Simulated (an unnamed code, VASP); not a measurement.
Two plane-wave programs on In2B3

```
In B
1.0
     1.62242    0.93670    7.18615
    -1.62242    0.93670    7.18615
     0.00000   -1.87341    7.18615
In B
2 3
Direct
  0.40816 0.40816 0.40816
  0.59184 0.59184 0.59184
  0.00000 0.00000 0.00000
  0.16829 0.16829 0.16829
  0.83171 0.83171 0.83171
```

Alike in both runs: functional PBE; k mesh 12 × 12 × 12; occupations gaussian, width 0.1 eV; no spin polarisation.

The unnamed code relaxed the structure, and its values are those at the end. VASP's run is a single point on that final structure, the one shown.

```csv
,VASP,unnamed code
version,VASP 6.6.1,unnamed code
potentials or method,"VASP PAW PBE potentials, release 64 (In_d, B)","scalar-relativistic, plane waves, PAW"
plane-wave cutoff (eV),520,420
valence electrons in the cell,35,35
```

|  | VASP | unnamed code | unnamed code less VASP |
| --- | --- | --- | --- |
| gap on the k mesh at the Fermi level (eV) | none | none | - |
| pressure (GPa) | 0.0 | 0.0 | -0.02 |

A gap of «none» marks a metal or a gap that the smearing closes. The functional is the same, so the differences come from potentials, cutoffs and numerics.

Time and hardware:

|  | unnamed code | VASP |
| --- | --- | --- |
| wall time | 95 s | not given |
| run on | 1 thread | 1 core |
| processor | Arm Neoverse V1 | virtual AMD Turin |
| launch command | `dft run input.yaml --threads 1 --pin off --max-ram 2560MiB --backend cpu --events-out ev --progress --plain --runs-dir out` | `mpirun -np 1 vasp_std > vasp.out` |

Each time is that of a single run on a host shared with other jobs, which can slow it. The unnamed code's time covers its whole relaxation, of 5 steps. The unnamed code was a development build. These times show the scale of the cost.
